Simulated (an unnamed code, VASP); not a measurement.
C: VASP beside the unnamed code

Contents of INCAR:

```
PREC = Accurate
ENCUT = 1300
EDIFF = 1E-6
ISMEAR = 0
SIGMA = 0.05
LREAL = False
LASPH = True
NELM = 120
ALGO = Normal
ISIF = 2
LWAVE = False
LCHARG = False
NBANDS = 11
GGA_COMPAT = False
```

KPOINTS

```
regular mesh
0
Gamma
  12 12 12
```

POSCAR

```
C
1.0
    0.0000000000      1.7701845319      1.8893740141
    1.6377517739      0.0000000000      1.8893740141
    1.6377517739      1.7701845319      0.0000000000
C
2
Direct
    0.5000000000      0.5000000000      0.5000000000
    0.7500000000      0.7500000000      0.7500000000
```

Input for the unnamed code:

```yaml
crystal:
  lattice:
    - [0.0, 1.7701845319, 1.8893740141]
    - [1.6377517739, 0.0, 1.8893740141]
    - [1.6377517739, 1.7701845319, 0.0]
  atoms:
    - { symbol: C, position: [0.5, 0.5, 0.5] }
    - { symbol: C, position: [0.75, 0.75, 0.75] }
basis:
  ecutwfc: 520.0
kpoints:
  mp_grid: { grid: [12, 12, 12] }
hamiltonian:
  xc: lda
  pseudopotentials: { kind: paw, paw: { folder: soft_1 } }
scf:
  occupations: { method: gaussian, width: 0.05 }
output:
  forces: true
  stress: true
  eigenvalues: true
```

Change from the starting cell: strain +e along x and -e along y -0.0375, strain +e along z and -e/2 along x and y +0.0700.

Alike in both runs: task single point; functional LDA; k mesh 12 × 12 × 12; occupations gaussian, width 0.05 eV; no spin polarisation.

```csv
,VASP,unnamed code
version,VASP 6.6.1,unnamed code
potentials or method,"VASP PAW LDA potentials, release 64 (C_h)","scalar-relativistic, plane waves, PAW"
plane-wave cutoff (eV),1300,520
valence electrons in the cell,8,8
```

VASP gave:

| Quantity | Value |
| --- | --- |
| gap on the k mesh at the Fermi level (eV) | 1.47 |
| least direct gap on the mesh (eV) | 3.85 |
| pressure (GPa) | 3.7 |
| traceless stress, the component that is largest in VASP (GPa) | -70.45 |

Task: What did the unnamed code give for the same quantities?

Result: gap on the k mesh at the Fermi level (eV): 1.48; least direct gap on the mesh (eV): 3.84; pressure (GPa): 2.6; traceless stress, the component that is largest in VASP (GPa): -70.48.

The unnamed code warns that its potentials were made for another functional, while VASP's fit it. LDA's correlation is that of Perdew and Zunger in VASP and of Perdew and Wang (1992) in the unnamed code.

Time and hardware:

- unnamed code: 1.8 s of wall time on 1 thread of an Arm Neoverse V2, started by `dft run input.yaml --threads 1 --pin off --max-ram 2048MiB --backend cpu --events-out ev --progress --plain --runs-dir out`.

Each run was timed once on a shared host, so it is rough. A run may also have computed things that aren't shown. The unnamed code was a development build.
